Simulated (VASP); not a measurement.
NaAl, 2 atoms in the cell. It takes space group Fm-3m (No. 225, cubic). The conventional cell has a = 6.126 Å, b = 6.126 Å, c = 6.126 Å, α = 90.00°, β = 90.00°, γ = 90.00°. Within 4.0 Å of Na (site symmetry m-3m) lie 6 Al at 3.06 Å. Al (site symmetry m-3m) has 6 Na at 3.06 Å within 4.0 Å. 

```yaml
Program: VASP 6.6.1
Task: relaxation of cell and atoms
Functional: PBE
Potentials_or_basis: VASP PAW PBE potentials, release 64 (Na_pv, Al)
Cutoff: 600 eV
k_mesh: 16 × 16 × 16
Occupations: gaussian, width 0.1 eV
Spin: no spin polarisation
Dipole_correction: no
Further_INCAR_settings: ALGO = Normal; EDIFF = 1e-06; IBRION = 2; EDIFFG = -0.01; NSW = 100; ISIF = 3
```

Potentials or basis: VASP PAW PBE potentials, release 64 (Na_pv, Al).

Run with:

```sh
$ cat potpaw_PBE.64/Na_pv/POTCAR potpaw_PBE.64/Al/POTCAR > POTCAR
$ mpirun -np 1 vasp_std > vasp.out
```

Hardware: 1 thread of Intel(R) Xeon(R) 6975P-C (Granite Rapids) (shared host).

Estimate the wall time of this run.

Wall time 58 s on 1 thread of Intel(R) Xeon(R) 6975P-C (Granite Rapids), with other jobs on the host, peak memory 0.26 GiB. Counts: scf iterations 24, k points 145, ion steps 4.
